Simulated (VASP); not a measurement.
# SnSe2 (P-3m1) in VASP: relaxation of cell and atoms with r2SCAN+D3(BJ)

Aim: the relaxation of cell and atoms of SnSe2 with r2SCAN+D3(BJ).

Everything below comes from runs of VASP 6.6.1. Logs are shortened: lines on timing, memory, paths and dates and some standing lists are left out, and cuts for length are marked.

## 1. The cell of the first run

It takes space group P-3m1 (No. 164, trigonal). The conventional cell has a = 3.825 Å, b = 3.825 Å, c = 6.224 Å, α = 90.00°, β = 90.00°, γ = 120.00°. Sn (site symmetry -3m) has 6 Se at 2.71 Å within 3.6 Å. Within 3.6 Å of Se (site symmetry 3m) lie 3 Sn at 2.71 Å.

## 2. Relaxation of cell and atoms, r2SCAN+D3(BJ)

The input, POSCAR:

```
SnSe2
1.0
    3.8249656978      0.0000000000      0.0000000000
   -1.9124828489      3.3125174629      0.0000000000
    0.0000000000      0.0000000000      6.2235738072
Sn Se
1 2
Direct
    0.0000000000      0.0000000000      0.0000000000
    0.3333333333      0.6666666667      0.2527795579
    0.6666666667      0.3333333333      0.7472204421
```

The input, INCAR.step1:

```
ALGO = Normal
EDIFF = 1E-4
ENCUT = 600
GGA = PE
ISMEAR = 0
LASPH = T
LCHARG = F
LREAL = F
LWAVE = T
NELM = 60
PREC = Accurate
SIGMA = 0.01
```

The input, INCAR.step2:

```
ALGO = Normal
EDIFF = 1E-7
EDIFFG = -0.001
ENCUT = 600
IBRION = 2
ISIF = 3
ISMEAR = 0
ISTART = 1
IVDW = 12
LASPH = T
LCHARG = F
LMIXTAU = T
LREAL = F
LWAVE = F
METAGGA = R2SCAN
NELM = 60
NSW = 80
PREC = Accurate
SIGMA = 0.01
VDW_A1 = 0.49484001
VDW_A2 = 5.73083694
VDW_S6 = 1.0
VDW_S8 = 0.78981345
```

The input, KPOINTS:

```
k-points
0
Gamma
  9 9 6
```

Potentials or basis: VASP PAW PBE potentials, release 64 (Sn_d, Se).

The run is started by

```
$ cat potpaw_PBE.64/Sn_d/POTCAR potpaw_PBE.64/Se/POTCAR > POTCAR
$ cp INCAR.step1 INCAR
$ mpirun -np 1 vasp_std > vasp.out
$ cp INCAR.step2 INCAR
$ mpirun -np 1 vasp_std > vasp.out
```

OUTCAR:

```text
EDIFF = 1E-7
   EDIFFG = -0.001
   ENCUT = 600
   IBRION = 2
   ISIF = 3
   ISMEAR = 0
   ISTART = 1
   IVDW = 12
   LASPH = T
   LREAL = F
   METAGGA = R2SCAN
   NELM = 60
   NSW = 80
   PREC = Accurate
 IVDW          = 12

 ion  position               nearest neighbor table
   1  0.000  0.000  0.000-   2 2.71   3 2.71   3 2.71   2 2.71   3 2.71   2 2.71
   2  0.333  0.667  0.253-   1 2.71   1 2.71   1 2.71
   3  0.667  0.333  0.747-   1 2.71   1 2.71   1 2.71

  LATTYP: Found a hexagonal cell.
 ALAT       =     3.8249656978
 C/A-ratio  =     1.6270927111

  Lattice vectors:

 A1 = (   3.8249656978,   0.0000000000,   0.0000000000)
 A2 = (  -1.9124828489,   3.3125174629,   0.0000000000)
 A3 = (   0.0000000000,   0.0000000000,   6.2235738072)

Analysis of symmetry for initial positions (statically):
=====================================================================
 Subroutine PRICEL returns:
 Original cell was already a primitive cell.

 Routine SETGRP: Setting up the symmetry group for a
 hexagonal supercell.

 Subroutine GETGRP returns: Found 12 space group operations
 (whereof 12 operations were pure point group operations)
 out of a pool of 24 trial point group operations.

The static configuration has the point symmetry D_3d.

Analysis of symmetry for dynamics (positions and initial velocities):
=====================================================================
 Subroutine PRICEL returns:
 Original cell was already a primitive cell.

 Routine SETGRP: Setting up the symmetry group for a
 hexagonal supercell.

 Subroutine GETGRP returns: Found 12 space group operations
 (whereof 12 operations were pure point group operations)
 out of a pool of 24 trial point group operations.

The dynamic configuration has the point symmetry D_3d.

 Subroutine INISYM returns: Found 12 space group operations
 (whereof 12 operations are pure point group operations),
 and found     1 'primitive' translations

----------------------------------------------------------------------------------------

                                     Primitive cell

  volume of cell :      78.8543

  direct lattice vectors                    reciprocal lattice vectors
     3.824965698  0.000000000  0.000000000     0.261440253  0.150942600  0.000000000
    -1.912482849  3.312517463  0.000000000     0.000000000  0.301885201  0.000000000
     0.000000000  0.000000000  6.223573807     0.000000000  0.000000000  0.160679383

  length of vectors
     3.824965698  3.824965698  6.223573807     0.301885201  0.301885201  0.160679383

  position of ions in fractional coordinates (direct lattice)
     0.000000000  0.000000000  0.000000000
     0.333333333  0.666666667  0.252779558
     0.666666667  0.333333333  0.747220442

  ion indices of the primitive-cell ions
   primitive index   ion index
                 1           1
                 2           2
                 3           3

----------------------------------------------------------------------------------------

 KPOINTS: k-points

Automatic generation of k-mesh.
 Grid dimensions read from file:
 generate k-points for:    9    9    6

 Generating k-lattice:

  Cartesian coordinates                     Fractional coordinates (reciprocal lattice)
     0.029048917  0.016771400  0.000000000     0.111111111 -0.000000000  0.000000000
     0.000000000  0.033542800  0.000000000     0.000000000  0.111111111  0.000000000
     0.000000000  0.000000000  0.026779897     0.000000000  0.000000000  0.166666667

  Length of vectors
     0.033542800  0.033542800  0.026779897

  Shift w.r.t. Gamma in fractional coordinates (k-lattice)
     0.000000000  0.000000000  0.000000000

 Subroutine IBZKPT returns following result:
 ===========================================

 Found     62 irreducible k-points:

 Following reciprocal coordinates:
            Coordinates               Weight
  0.000000  0.000000  0.000000      1.000000
  0.111111 -0.000000  0.000000      6.000000
  0.222222  0.000000  0.000000      6.000000
  0.333333  0.000000  0.000000      6.000000
  0.444444  0.000000  0.000000      6.000000
  0.111111  0.111111  0.000000      6.000000
[... 16 lines left out ...]
  0.222222  0.111111  0.166667     12.000000
 -0.111111  0.333333  0.166667     12.000000
 [... further k-points ...]
   k-points           NKPTS =     62   k-points in BZ     NKDIM =     62   number of bands    NBANDS=     17
   number of dos      NEDOS =    301   number of ions     NIONS =      3
   total plane-waves  NPLWV =  51200
   dimension x,y,z NGX =    32 NGY =   32 NGZ =   50
   dimension x,y,z NGXF=    64 NGYF=   64 NGZF=  100
   ions per type =               1   2
   NGX,Y,Z   is equivalent  to a cutoff of  13.91, 13.91, 13.36 a.u.
   NGXF,Y,Z  is equivalent  to a cutoff of  27.82, 27.82, 26.71 a.u.
 SYSTEM =  unknown system
   PREC   = accura    normal or accurate (medium, high low for compatibility)
   ISTART =      1    job   : 0-new  1-cont  2-samecut
   ICHARG =      0    charge: 1-file 2-atom 10-const
   ISPIN  =      1    spin polarized calculation?
   LNONCOLLINEAR =      F non collinear calculations
   LSORBIT =      F    spin-orbit coupling
   LASPH  =      T    aspherical Exc in radial PAW
   ENCUT  =  600.0 eV  44.10 Ry    6.64 a.u.   7.64  7.64 12.43*2*pi/ulx,y,z
   NELM   =     60;   NELMIN=  2; NELMDL=  0     # of ELM steps
   EDIFF  = 0.1E-06   stopping-criterion for ELM
   LREAL  =      F    real-space projection
   EDIFFG = -.1E-02   stopping-criterion for IOM
   NSW    =     80    number of steps for IOM
   IBRION =      2    ionic relax: 0-MD 1-quasi-New 2-CG
   NFREE  =      1    steps in history (QN), initial steepest desc. (CG)
   ISIF   =      3    stress and relaxation
   ISYM   =      2    0-nonsym 1-usesym 2-fastsym
   POTIM  = 0.5000    time-step for ionic-motion
   TEBEG  =    0.0;   TEEND  =   0.0 temperature during run
   PSTRESS=    0.0 pullay stress
   NELECT =      26.0000    total number of electrons
   NUPDOWN=      -1.0000    fix difference up-down
   EMIN   =  10.00;   EMAX   =-10.00  energy-range for DOS
   EFERMI =   0.00;   METHOD = LEGACY
   ISMEAR =     0;   SIGMA  =   0.01  broadening in eV -4-tet -1-fermi 0-gaus
   EFERMI_NEDOS =   21; number of points for ismear=-14 and -15
   IALGO  =     38    algorithm
   IMIX   =      4    mixing-type and parameters
     AMIX     =   0.40;   BMIX     =  1.00
     AMIX_MAG =   1.60;   BMIX_MAG =  1.00
  volume/ion in A,a.u.               =      26.28       177.38
  Fermi-wavevector in a.u.,A,eV,Ry     =   1.130987  2.137255 17.403627  1.279130
  Thomas-Fermi vector in A             =   2.267684
   LORBIT       =      0    0 simple, 1 ext, 2 COOP (PROOUT), +10 PAW based schemes
   METAGGA = R2SCAN    functional components
   LHFCALC =     F    Hartree Fock is set to
   AEXX    =    0.0000 exact exchange contribution
   IVDW    =    12    specifies the selected vdW correction
   LEPSILON=     F    determine dielectric tensor
   LRPA    =     F    only Hartree local field effects (RPA)
 conjugate gradient relaxation of ions
 non-spin polarized calculation
 Gauss-broadening in eV      SIGMA  =   0.01
  energy-cutoff  :      600.00
  volume of cell :       78.85
 maximum number of plane-waves:      2659
 NGX is ok and might be reduce to    32

--------------------------------------- Ionic step        1  -------------------------------------------

 number of electron      26.0000002 magnetization

 Free energy of the ion-electron system (eV)
  ---------------------------------------------------
  ext. energy  EPLUGINS =         0.00000000
  ---------------------------------------------------
  free energy    TOTEN  =       -54.62696968 eV

  energy without entropy =      -54.62696968  energy(sigma->0) =      -54.62696968

------------------------ aborting loop because EDIFF is reached ----------------------------------------

 Edisp (eV)   -0.49742

 E8    (eV) :    -0.1690

  FORCE on cell =-STRESS in cart. coord.  units (eV):
  Direction    XX          YY          ZZ          XY          YZ          ZX
  --------------------------------------------------------------------------------------
  -------------------------------------------------------------------------------------
  Total       0.03375     0.03375     0.05012    -0.00000     0.00000     0.00000
  in kB       0.68581     0.68581     1.01840    -0.00000     0.00000     0.00000
  external pressure =        0.80 kB  Pullay stress =        0.00 kB
[... 100 lines left out ...]
  FREE ENERGIE OF THE ION-ELECTRON SYSTEM (eV)
  ---------------------------------------------------
  free  energy   TOTEN  =       -55.1244132236 eV

  energy  without entropy=      -55.1244132236  energy(sigma->0) =      -55.12441322

[... ionic steps 4 to 8 ...]

--------------------------------------- Ionic step        9  -------------------------------------------

 number of electron      26.0000003 magnetization

------------------------ aborting loop because EDIFF is reached ----------------------------------------

 Edisp (eV)   -0.49704

 E8    (eV) :    -0.1689
[... 71 lines left out ...]
  energy  without entropy=      -55.1244137463  energy(sigma->0) =      -55.12441375

--------------------------------------- Ionic step       11  -------------------------------------------

 number of electron      26.0000003 magnetization

 Free energy of the ion-electron system (eV)
  ---------------------------------------------------
  ext. energy  EPLUGINS =         0.00000000
  ---------------------------------------------------
  free energy    TOTEN  =       -54.62741340 eV

  energy without entropy =      -54.62741340  energy(sigma->0) =      -54.62741340

 E-fermi :   3.6767     XC(G=0):  -9.9180

 val. band max:        3.6258237405   @ k =   0.1111   0.1111   0.0000
 cond. band min:       4.5636460701   @ k =   0.0000   0.4444   0.3333
 fundamental gap:      0.9378223297
 Fermi energy:         3.6767059286

 k-point     1 :       0.0000    0.0000    0.0000
  band No.  band energies     occupation
      1     -18.2400      2.00000
      2     -18.2400      2.00000
      3     -18.1835      2.00000
      4     -18.1759      2.00000
      5     -18.1759      2.00000
      6     -10.6324      2.00000
[... 9 lines left out ...]
     16       8.6990      0.00000
     17       8.6990      0.00000
[... 443 lines left out ...]
      1     -18.2726      2.00000
      2     -18.2275      2.00000
      3     -18.1872      2.00000
      4     -18.1714      2.00000
      5     -18.1588      2.00000
      6      -9.7848      2.00000
[... 9 lines left out ...]
     16       9.2205      0.00000
     17      10.5062      0.00000

 [... further k-points ...]

------------------------ aborting loop because EDIFF is reached ----------------------------------------

 Edisp (eV)   -0.49700

 E8    (eV) :    -0.1689

  FORCE on cell =-STRESS in cart. coord.  units (eV):
  Direction    XX          YY          ZZ          XY          YZ          ZX
  --------------------------------------------------------------------------------------
  -------------------------------------------------------------------------------------
  Total      -0.00115    -0.00115     0.00088     0.00000     0.00000     0.00000
  in kB      -0.02339    -0.02339     0.01785     0.00000     0.00000     0.00000
  external pressure =       -0.01 kB  Pullay stress =        0.00 kB
[... 18 lines left out ...]
  FREE ENERGIE OF THE ION-ELECTRON SYSTEM (eV)
  ---------------------------------------------------
  free  energy   TOTEN  =       -55.1244140340 eV

  energy  without entropy=      -55.1244140340  energy(sigma->0) =      -55.12441403

 reached required accuracy - stopping structural energy minimisation
```

It took 14 min on 1 thread of Intel Xeon 6975P-C (Granite Rapids), shared host; peak memory 0.32 GiB.

What came out:

* Free energy: -55.1244 eV
* Relaxed volume: 26.31 Å³/atom
* Relaxed cell: a = 3.826 Å, b = 3.826 Å, c = 6.226 Å, α = 90.00°, β = 90.00°, γ = 120.00°
* Space group after relaxing (to 0.1 Å): P-3m1 (No. 164)
* Energy gained by relaxing: 0.0 meV/atom
* Ionic steps: 11
* Pressure after relaxing: 0.0 GPa
* Band gap on the k mesh: 0.94 eV (least direct gap 1.49 eV)
* Dispersion energy per atom: -0.166 eV

Final structure:
```cif
data_structure
_symmetry_space_group_name_H-M 'P 1'
_symmetry_Int_Tables_number 1
_cell_length_a 3.8257
_cell_length_b 3.8257
_cell_length_c 6.2263
_cell_angle_alpha 90.000
_cell_angle_beta 90.000
_cell_angle_gamma 120.000
_cell_volume 78.92
loop_
_atom_site_label
_atom_site_type_symbol
_atom_site_fract_x
_atom_site_fract_y
_atom_site_fract_z
_atom_site_occupancy
Sn1 Sn 0.00000 0.00000 0.00000 1
Se1 Se 0.33333 0.66667 0.25287 1
Se2 Se 0.66667 0.33333 0.74713 1
```

Caveat: the PAW data sets were made with another functional, which shifts forces and pressure a little; spin-orbit coupling is left out, which moves the levels of the heavy elements.
